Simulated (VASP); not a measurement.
# KMgF3 (Amm2) in VASP: single point with PBEsol

Aim: the single point of KMgF3 with PBEsol.

Everything below comes from runs of VASP 6.6.1. Logs are shortened: lines on timing, memory, paths and dates and some standing lists are left out, and cuts for length are marked.

### 1 The cell of the first run

The structure is orthorhombic, space group Amm2 (No. 38). Conventional cell: a = 3.986 Å, b = 5.637 Å, c = 5.637 Å, α = 90.00°, β = 90.00°, γ = 90.00°. Within 3.7 Å of K (site symmetry mm2) lie 12 F at 2.61 to 3.03 Å and 8 Mg at 3.28 to 3.63 Å. Within 2.6 Å of Mg (site symmetry mm2) lie 6 F at 1.99 Å. F (site symmetry mm2) has 2 Mg at 1.99 Å and 1 K at 2.61 Å within 2.7 Å. Within 2.6 Å of F (site symmetry m) lie 2 Mg at 1.99 Å.

### 2 Single point, PBEsol (atom 1 (K) moved by (-0.150, -0.150) A along y and z)

INCAR

```
PREC     = Accurate       # precision mode
ENCUT    = 600            # plane-wave cutoff, eV
EDIFF    = 1E-6           # SCF threshold, eV
ISMEAR   = 0              # smearing method
SIGMA    = 0.05           # smearing width, eV
LREAL    = F              # projectors in reciprocal space
LASPH    = T              # aspherical terms in the spheres
NELM     = 120            # most SCF steps
ALGO     = Normal         # electronic algorithm
ISIF     = 2              # what is computed and relaxed
LWAVE    = F              # write WAVECAR
LCHARG   = T              # write CHGCAR
GGA      = PS             # functional
LELF     = T              # ELF
LVHAR    = T            
NBANDS   = 24             # bands
GGA_COMPAT= F
```

KPOINTS

```
Automatic mesh
0
Gamma
  6 6 6
```

POSCAR

```
KMgF3
1.0
    3.9859000000      0.0000000000      0.0000000000
    0.0000000000      3.9859000000      0.0000000000
    0.0000000000      0.0000000000      3.9859000000
K Mg F
1 1 3
Direct
    0.5000000000      0.4623673449      0.4623673449
    0.0000000000      0.0000000000      0.0000000000
    0.5000000000      0.0000000000      0.0000000000
    0.0000000000      0.5000000000      0.0000000000
    0.0000000000      0.0000000000      0.5000000000
```

Potentials or basis: VASP PAW PBE potentials, release 64 (K_sv, Mg, F).

Launch:

```sh
$ cat potpaw_PBE.64/K_sv/POTCAR potpaw_PBE.64/Mg/POTCAR potpaw_PBE.64/F/POTCAR > POTCAR
$ mpirun -np 1 vasp_std > vasp.out
```

OUTCAR:

```text
PREC = Accurate
   ENCUT = 600
   EDIFF = 1E-6
   ISMEAR = 0
   LREAL = F
   LASPH = T
   NELM = 120
   ISIF = 2
   GGA = PS

 ion  position               nearest neighbor table
   1  0.500  0.462  0.462-   3 2.61   4 2.72   5 2.72   4 2.72   5 2.72   3 2.83   3 2.83   2 3.28
                             2 3.28   2 3.46   2 3.46   2 3.46   2 3.46   2 3.63   2 3.63
   2  0.000  0.000  0.000-   3 1.99   4 1.99   5 1.99   5 1.99   4 1.99   3 1.99   1 3.28   1 3.28
                             1 3.46   1 3.46   1 3.46   1 3.46   1 3.63   1 3.63
   3  0.500  0.000  0.000-   2 1.99   2 1.99   1 2.61   1 2.83   1 2.83
   4  0.000  0.500  0.000-   2 1.99   2 1.99   1 2.72   1 2.72
   5  0.000  0.000  0.500-   2 1.99   2 1.99   1 2.72   1 2.72

  LATTYP: Found a simple cubic cell.
 ALAT       =     3.9859000000

  Lattice vectors:

 A1 = (   3.9859000000,   0.0000000000,   0.0000000000)
 A2 = (   0.0000000000,   3.9859000000,   0.0000000000)
 A3 = (   0.0000000000,   0.0000000000,   3.9859000000)

Analysis of symmetry for initial positions (statically):
=====================================================================
 Subroutine PRICEL returns:
 Original cell was already a primitive cell.

 Routine SETGRP: Setting up the symmetry group for a
 simple cubic supercell.

 Subroutine GETGRP returns: Found  4 space group operations
 (whereof  4 operations were pure point group operations)
 out of a pool of 48 trial point group operations.

The static configuration has the point symmetry C_2v.

Analysis of symmetry for dynamics (positions and initial velocities):
=====================================================================
 Subroutine PRICEL returns:
 Original cell was already a primitive cell.

 Routine SETGRP: Setting up the symmetry group for a
 simple cubic supercell.

 Subroutine GETGRP returns: Found  4 space group operations
 (whereof  4 operations were pure point group operations)
 out of a pool of 48 trial point group operations.

The dynamic configuration has the point symmetry C_2v.

 Subroutine INISYM returns: Found  4 space group operations
 (whereof  4 operations are pure point group operations),
 and found     1 'primitive' translations

----------------------------------------------------------------------------------------

                                     Primitive cell

  volume of cell :      63.3256

  direct lattice vectors                    reciprocal lattice vectors
     3.985900000  0.000000000  0.000000000     0.250884367  0.000000000  0.000000000
     0.000000000  3.985900000  0.000000000     0.000000000  0.250884367  0.000000000
     0.000000000  0.000000000  3.985900000     0.000000000  0.000000000  0.250884367

  length of vectors
     3.985900000  3.985900000  3.985900000     0.250884367  0.250884367  0.250884367

  position of ions in fractional coordinates (direct lattice)
     0.500000000  0.462367345  0.462367345
     0.000000000  0.000000000  0.000000000
     0.500000000  0.000000000  0.000000000
     0.000000000  0.500000000  0.000000000
     0.000000000  0.000000000  0.500000000

  ion indices of the primitive-cell ions
   primitive index   ion index
                 1           1
                 2           2
                 3           3
                 4           4
                 5           5

----------------------------------------------------------------------------------------

 KPOINTS: Automatic mesh

Automatic generation of k-mesh.
 Grid dimensions read from file:
 generate k-points for:    6    6    6

 Generating k-lattice:

  Cartesian coordinates                     Fractional coordinates (reciprocal lattice)
     0.041814061  0.000000000  0.000000000     0.166666667  0.000000000  0.000000000
     0.000000000  0.041814061  0.000000000     0.000000000  0.166666667  0.000000000
     0.000000000  0.000000000  0.041814061     0.000000000  0.000000000  0.166666667

  Length of vectors
     0.041814061  0.041814061  0.041814061

  Shift w.r.t. Gamma in fractional coordinates (k-lattice)
     0.000000000  0.000000000  0.000000000

 Subroutine IBZKPT returns following result:
 ===========================================

 Found     52 irreducible k-points:

 Following reciprocal coordinates:
            Coordinates               Weight
  0.000000  0.000000  0.000000      1.000000
  0.166667  0.000000  0.000000      2.000000
  0.000000  0.166667  0.000000      4.000000
  0.333333  0.000000  0.000000      2.000000
  0.000000  0.333333  0.000000      4.000000
  0.500000  0.000000  0.000000      1.000000
[... 16 lines left out ...]
  0.333333  0.000000  0.500000      4.000000
  0.500000  0.500000  0.000000      2.000000
 [... further k-points ...]
   k-points           NKPTS =     52   k-points in BZ     NKDIM =     52   number of bands    NBANDS=     24
   number of dos      NEDOS =    301   number of ions     NIONS =      5
   total plane-waves  NPLWV =  32768
   dimension x,y,z NGX =    32 NGY =   32 NGZ =   32
   dimension x,y,z NGXF=    64 NGYF=   64 NGZF=   64
   ions per type =               1   1   3
   NGX,Y,Z   is equivalent  to a cutoff of  13.35, 13.35, 13.35 a.u.
   NGXF,Y,Z  is equivalent  to a cutoff of  26.69, 26.69, 26.69 a.u.
 SYSTEM =  unknown system
   PREC   = accura    normal or accurate (medium, high low for compatibility)
   ISTART =      0    job   : 0-new  1-cont  2-samecut
   ICHARG =      2    charge: 1-file 2-atom 10-const
   ISPIN  =      1    spin polarized calculation?
   LNONCOLLINEAR =      F non collinear calculations
   LSORBIT =      F    spin-orbit coupling
   LASPH  =      T    aspherical Exc in radial PAW
   ENCUT  =  600.0 eV  44.10 Ry    6.64 a.u.   7.96  7.96  7.96*2*pi/ulx,y,z
   NELM   =    120;   NELMIN=  2; NELMDL= -5     # of ELM steps
   EDIFF  = 0.1E-05   stopping-criterion for ELM
   LREAL  =      F    real-space projection
   EDIFFG = 0.1E-04   stopping-criterion for IOM
   NSW    =      0    number of steps for IOM
   IBRION =     -1    ionic relax: 0-MD 1-quasi-New 2-CG
   NFREE  =      0    steps in history (QN), initial steepest desc. (CG)
   ISIF   =      2    stress and relaxation
   ISYM   =      2    0-nonsym 1-usesym 2-fastsym
   POTIM  = 0.5000    time-step for ionic-motion
   TEBEG  =    0.0;   TEEND  =   0.0 temperature during run
   PSTRESS=    0.0 pullay stress
   NELECT =      32.0000    total number of electrons
   NUPDOWN=      -1.0000    fix difference up-down
   EMIN   =  10.00;   EMAX   =-10.00  energy-range for DOS
   EFERMI =   0.00;   METHOD = LEGACY
   ISMEAR =     0;   SIGMA  =   0.05  broadening in eV -4-tet -1-fermi 0-gaus
   EFERMI_NEDOS =   21; number of points for ismear=-14 and -15
   IALGO  =     38    algorithm
   IMIX   =      4    mixing-type and parameters
     AMIX     =   0.40;   BMIX     =  1.00
     AMIX_MAG =   1.60;   BMIX_MAG =  1.00
  volume/ion in A,a.u.               =      12.67        85.47
  Fermi-wavevector in a.u.,A,eV,Ry     =   1.303962  2.464132 23.134232  1.700318
  Thomas-Fermi vector in A             =   2.434930
   LORBIT       =      0    0 simple, 1 ext, 2 COOP (PROOUT), +10 PAW based schemes
   GGA     = PS    functional components
   LHFCALC =     F    Hartree Fock is set to
   AEXX    =    0.0000 exact exchange contribution
   IVDW    =     0    specifies the selected vdW correction
   LEPSILON=     F    determine dielectric tensor
   LRPA    =     F    only Hartree local field effects (RPA)
 non-spin polarized calculation
 Gauss-broadening in eV      SIGMA  =   0.05
  energy-cutoff  :      600.00
  volume of cell :       63.33
 maximum number of plane-waves:      2176
   NGX = 15   NGY = 15   NGZ = 15

 number of electron      32.0000012 magnetization

 Free energy of the ion-electron system (eV)
  ---------------------------------------------------
  ext. energy  EPLUGINS =         0.00000000
  ---------------------------------------------------
  free energy    TOTEN  =       -25.21860616 eV

  energy without entropy =      -25.21860616  energy(sigma->0) =      -25.21860616

 E-fermi :  -1.4137     XC(G=0):  -9.9336

 val. band max:       -1.7174414969   @ k =   0.5000   0.5000   0.5000
 cond. band min:       5.4124826067   @ k =   0.0000   0.0000   0.0000
 fundamental gap:      7.1299241036
 Fermi energy:        -1.4137468825

 k-point     1 :       0.0000    0.0000    0.0000
  band No.  band energies     occupation
      1     -27.1593      2.00000
      2     -21.7327      2.00000
      3     -21.0755      2.00000
      4     -21.0606      2.00000
      5     -10.7335      2.00000
      6     -10.7326      2.00000
[... 16 lines left out ...]
     23      12.0729      0.00000
     24      15.0148      0.00000

 k-point     2 :       0.1667    0.0000    0.0000
  band No.  band energies     occupation
      1     -27.1514      2.00000
      2     -21.7023      2.00000
      3     -21.1147      2.00000
      4     -21.0582      2.00000
      5     -10.7284      2.00000
      6     -10.7184      2.00000
[... 16 lines left out ...]
     23      12.1030      0.00000
     24      14.7443      0.00000

 k-point     3 :       0.0000    0.1667    0.0000
  band No.  band energies     occupation
      1     -27.1516      2.00000
      2     -21.7031      2.00000
      3     -21.1031      2.00000
      4     -21.0683      2.00000
      5     -10.7246      2.00000
      6     -10.7189      2.00000
[... 16 lines left out ...]
     23      12.0854      0.00000
     24      14.8235      0.00000

 k-point     4 :       0.3333    0.0000    0.0000
  band No.  band energies     occupation
      1     -27.1356      2.00000
      2     -21.6270      2.00000
      3     -21.2072      2.00000
      4     -21.0533      2.00000
      5     -10.7174      2.00000
      6     -10.6906      2.00000
[... 16 lines left out ...]
     23      12.1939      0.00000
     24      14.3955      0.00000

 k-point     5 :       0.0000    0.3333    0.0000
  band No.  band energies     occupation
      1     -27.1362      2.00000
      2     -21.6313      2.00000
      3     -21.1898      2.00000
      4     -21.0646      2.00000
      5     -10.7131      2.00000
      6     -10.6893      2.00000
[... 16 lines left out ...]
     23      12.1307      0.00000
     24      14.4815      0.00000

 k-point     6 :       0.5000    0.0000    0.0000
  band No.  band energies     occupation
      1     -27.1276      2.00000
      2     -21.5747      2.00000
      3     -21.2683      2.00000
      4     -21.0509      2.00000
      5     -10.7120      2.00000
      6     -10.6766      2.00000
[... 16 lines left out ...]
     23      12.6734      0.00000
     24      13.7797      0.00000
[... 379 lines left out ...]
 k-point    21 :       0.5000    0.3333    0.0000
  band No.  band energies     occupation
      1     -27.1110      2.00000
      2     -21.4250      2.00000
      3     -21.2861      2.00000
      4     -21.1600      2.00000
      5     -10.7788      2.00000
      6     -10.7714      2.00000
[... 16 lines left out ...]
     23      12.5745      0.00000
     24      13.2051      0.00000

 k-point    22 :       0.0000    0.5000    0.3333
  band No.  band energies     occupation
      1     -27.1119      2.00000
      2     -21.4371      2.00000
      3     -21.2615      2.00000
      4     -21.1698      2.00000
      5     -10.7883      2.00000
      6     -10.7647      2.00000
[... 16 lines left out ...]
     23      12.5757      0.00000
     24      13.2004      0.00000

 k-point    23 :       0.3333    0.0000    0.5000
  band No.  band energies     occupation
      1     -27.1112      2.00000
      2     -21.4344      2.00000
      3     -21.2636      2.00000
      4     -21.1725      2.00000
      5     -10.7844      2.00000
      6     -10.7654      2.00000
[... 16 lines left out ...]
     23      12.6121      0.00000
     24      13.1208      0.00000

 k-point    24 :       0.5000    0.5000    0.0000
  band No.  band energies     occupation
      1     -27.1055      2.00000
      2     -21.3038      2.00000
      3     -21.2920      2.00000
      4     -21.2676      2.00000
      5     -10.8028      2.00000
      6     -10.8008      2.00000
[... 16 lines left out ...]
     23      12.5589      0.00000
     24      12.6576      0.00000

 [... further k-points ...]
[... 5 lines left out ...]
  --------------------------------------------------------------------------------------
  -------------------------------------------------------------------------------------
  Total        0.1481965      0.1411582      0.1411582      0.0000000      0.1973358      0.0000000
  in kB        3.7494657      3.5713915      3.5713915      0.0000000      4.9927202      0.0000000
  external PRESSURE =       3.6307496 kB  Pullay stress =       0.0000000 kB

 VOLUME and BASIS-vectors are now :
 -----------------------------------------------------------------------------
  energy-cutoff  :      600.00
  volume of cell :       63.33
      direct lattice vectors                 reciprocal lattice vectors
     3.985900000  0.000000000  0.000000000     0.250884367  0.000000000  0.000000000
     0.000000000  3.985900000  0.000000000     0.000000000  0.250884367  0.000000000
     0.000000000  0.000000000  3.985900000     0.000000000  0.000000000  0.250884367

 POSITION                                       TOTAL-FORCE (eV/Angst)
 -----------------------------------------------------------------------------------
      1.99295      1.84295      1.84295         0.000000      0.359977      0.359977
      0.00000      0.00000      0.00000         0.000000     -0.182910     -0.182910
      1.99295      0.00000      0.00000         0.000000     -0.071459     -0.071459
      0.00000      1.99295      0.00000         0.000000     -0.060838     -0.044770
      0.00000      0.00000      1.99295         0.000000     -0.044770     -0.060838
 -----------------------------------------------------------------------------------
    total drift:                                0.000000     -0.000002     -0.000002

  FREE ENERGIE OF THE ION-ELECTRON SYSTEM (eV)
  ---------------------------------------------------
  free  energy   TOTEN  =       -25.2186061601 eV

  energy  without entropy=      -25.2186061601  energy(sigma->0) =      -25.21860616
```

It took 87 s on 1 thread of Intel Xeon 8481C, shared host; peak memory 0.24 GiB.

What came out:

```yaml
Free_energy: -25.2186 eV
Pressure: 0.4 GPa
Largest_force: 0.509 eV/Å
Band_gap_on_the_k_mesh: 7.13 eV (least direct gap 7.45 eV)
```

Forces on the atoms (eV/Å):
```
K    0.000  0.360  0.360
Mg   0.000 -0.183 -0.183
F    0.000 -0.071 -0.071
F    0.000 -0.061 -0.045
F    0.000 -0.045 -0.061
```

Caveat: the cell differs from its parent crystal (atom 1 (K) moved by (-0.150, -0.150) A along y and z); the PAW data sets were made with another functional, which shifts forces and pressure a little. A k mesh can miss the band edges.
